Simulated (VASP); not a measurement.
Set up this calculation in VASP 6.6.1, as the native input.

```yaml
Task: relaxation of cell and atoms
Functional: PBE
Potentials_or_basis: VASP PAW PBE potentials, release 64 (Ti_sv, Se)
Cutoff: 600 eV
k_mesh: 8 × 8 × 8
Occupations: gaussian, width 0.1 eV
Spin: collinear spin
Starting_moments: "[0.0, 0.0, 0.0, 0.39, 0.0] μB"
Dipole_correction: no
Further_INCAR_settings: ALGO = Normal; EDIFF = 1e-07; IBRION = 2; EDIFFG = -0.01; NSW = 100; ISIF = 3
```

The structure of Ti4Se lies in POSCAR:

```
Ti4Se
1.0
    4.6540355121      0.0000000000      0.0000000000
    0.0000000000      4.6540355121      0.0000000000
    0.0000000000      0.0000000000      4.6540355121
Ti Se
4 1
Direct
    0.5000000000      0.0000000000      0.0000000000
    0.0000000000      0.5000000000      0.0000000000
    0.0000000000      0.0000000000      0.5000000000
    0.5000000000      0.5000000000      0.5000000000
    0.0000000000      0.0000000000      0.0000000000
```

The cell was generated, and may not be a known phase.

One way to write it, as run:

INCAR

```
SYSTEM = Ti4Se
PREC     = Accurate       ! precision mode
ENCUT    = 600            ! plane-wave cutoff, eV
EDIFF    = 1E-7           ! SCF threshold, eV
ISMEAR   = 0              ! smearing method
SIGMA    = 0.1            ! smearing width, eV
LREAL    = .FALSE.        ! projectors in reciprocal space
LASPH    = .TRUE.         ! aspherical terms in the spheres
NELM     = 150            ! most SCF steps
ALGO     = Normal         ! electronic algorithm
ISIF     = 3              ! what is computed and relaxed
LWAVE    = .FALSE.        ! write WAVECAR
LCHARG   = .FALSE.        ! write CHGCAR
ISPIN    = 2              ! spin polarisation
MAGMOM   = 0 0 0 0.39 0   ! initial moments
LORBIT   = 11             ! projections on sites
LMAXMIX  = 4              ! l up to which the mixer works
GGA      = PE             ! functional
IBRION   = 2              ! ionic algorithm
NSW      = 100            ! ionic steps
EDIFFG   = -0.01          ! ionic threshold
KPAR     = 4
```

KPOINTS

```
Automatic mesh
0
G
  8 8 8
  0 0 0
```

Potentials or basis: VASP PAW PBE potentials, release 64 (Ti_sv, Se).

Launch:

```console
$ cat potpaw_PBE.64/Ti_sv/POTCAR potpaw_PBE.64/Se/POTCAR > POTCAR
$ mpirun -np 4 vasp_std > vasp.out
```

It gave:

```yaml
Relaxed_volume: 20.13 Å³/atom
Relaxed_cell: a = 4.652 Å, b = 4.652 Å, c = 4.652 Å, α = 90.00°, β = 90.00°, γ = 90.00°
Space_group_after_relaxing_to_0.1_Å: Pm-3m (No. 221)
Energy_gained_by_relaxing: 0.0 meV/atom
Ionic_steps: 3
Pressure_after_relaxing: 0.0 GPa
Band_gap_on_the_k_mesh: zero (filled and empty bands overlap)
Net_moment: 0.00 μB per cell
Valence_electrons_inside_the_program's_atomic_spheres: Ti 10.23, 9.94 (each value once); Se 4.27
```

Run time: 8.1 min on 4 MPI ranks on Oxide Virtual Turin-like Processor, on a shared host, peak memory 0.4 GiB a rank.
